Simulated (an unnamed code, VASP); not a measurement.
**RbAgBr2 in VASP and in the unnamed code**

POSCAR

```
RbAgBr2
1.0
    2.1982481122      1.2691591393      7.2460352932
   -2.1982481122      1.2691591393      7.2460352932
    0.0000000000     -2.5383182787      7.2460352932
Rb Ag Br
1 1 2
Direct
    1.0000000000      0.0000000000      0.0000000000
    0.5000000000      0.5000000000      0.5000000000
    0.2335097426      0.2335097426      0.2335097426
    0.7664902574      0.7664902574      0.7664902574
```

File INCAR.step1:

```
SYSTEM = RbAgBr2
ALGO = Normal ; EDIFF = 1E-4
ENCUT = 520 ; GGA = PE
ISMEAR = 0 ; LASPH = .TRUE.
LCHARG = .FALSE. ; LREAL = .FALSE.
LWAVE = .TRUE. ; NBANDS = 25
NELM = 60 ; PREC = Accurate
SIGMA = 0.01
```

The input INCAR.step2:

```
SYSTEM = RbAgBr2
ALGO = Normal ; EDIFF = 1E-6
ENCUT = 520 ; ISIF = 2
ISMEAR = 0 ; ISTART = 1
LASPH = .TRUE. ; LCHARG = .FALSE.
LMIXTAU = .TRUE. ; LREAL = .FALSE.
LWAVE = .FALSE. ; METAGGA = R2SCAN
NBANDS = 25 ; NELM = 60
PREC = Accurate ; SIGMA = 0.01
```

File KPOINTS:

```
k-points
0
G
  6 6 6
  0 0 0
```

Input for the unnamed code:

```yaml
crystal:
  lattice:
    - [2.1982481122, 1.2691591393, 7.2460352932]
    - [-2.1982481122, 1.2691591393, 7.2460352932]
    - [0.0, -2.5383182787, 7.2460352932]
  atoms:
    - { symbol: Rb, position: [1.0, 0.0, 0.0] }
    - { symbol: Ag, position: [0.5, 0.5, 0.5] }
    - { symbol: Br, position: [0.2335097426, 0.2335097426, 0.2335097426] }
    - { symbol: Br, position: [0.7664902574, 0.7664902574, 0.7664902574] }
kpoints:
  mp_grid: { grid: [6, 6, 6] }
hamiltonian:
  xc: r2scan
scf:
  occupations: { method: fixed }
  n_extra_bands: 5
output:
  forces: true
  stress: true
  eigenvalues: true
```

Alike in both runs: task single point; functional r2SCAN; k mesh 6 × 6 × 6; no spin polarisation.

|  | VASP | unnamed code |
| --- | --- | --- |
| version | VASP 6.6.1 | unnamed code |
| potentials or method | VASP PAW PBE potentials, release 64 (Rb_sv, Ag, Br) | plane waves, PAW |
| plane-wave cutoff (eV) | 520 | 500 |
| occupations | gaussian, width 0.01 eV | fixed |
| valence electrons in the cell | 34 | 42 |

```csv
,VASP,unnamed code,unnamed code less VASP
gap on the k mesh at the Fermi level (eV),2.74,2.78,+0.037
pressure (GPa),0.9,0.9,0.00
rms of the force components (eV/Å),0.009,0.011,+0.0029
```

VASP's potentials were made for PBE, not for r2SCAN. Atom by atom the forces differ by 0.003 eV/Å (rms over components). VASP's potentials hold 34 valence electrons a cell and the unnamed code's 42, so a difference there can come from the potentials and not from the codes.

Time and hardware:

|  | VASP | unnamed code |
| --- | --- | --- |
| wall time | not given | 7.1 s |
| run on | 1 core | 2 threads |
| processor | virtual AMD Turin | Arm Neoverse V1 |
| launch command | `mpirun -np 1 vasp_std > vasp.out` | `dft run input.yaml --threads 2 --pin off --max-ram 2764MiB --backend cpu --events-out ev --progress --plain --runs-dir out` |

Each time is that of a single run on a host shared with other jobs, which can slow it. A run may also have computed things that aren't shown. The unnamed code was a development build. These times show the scale of the cost.
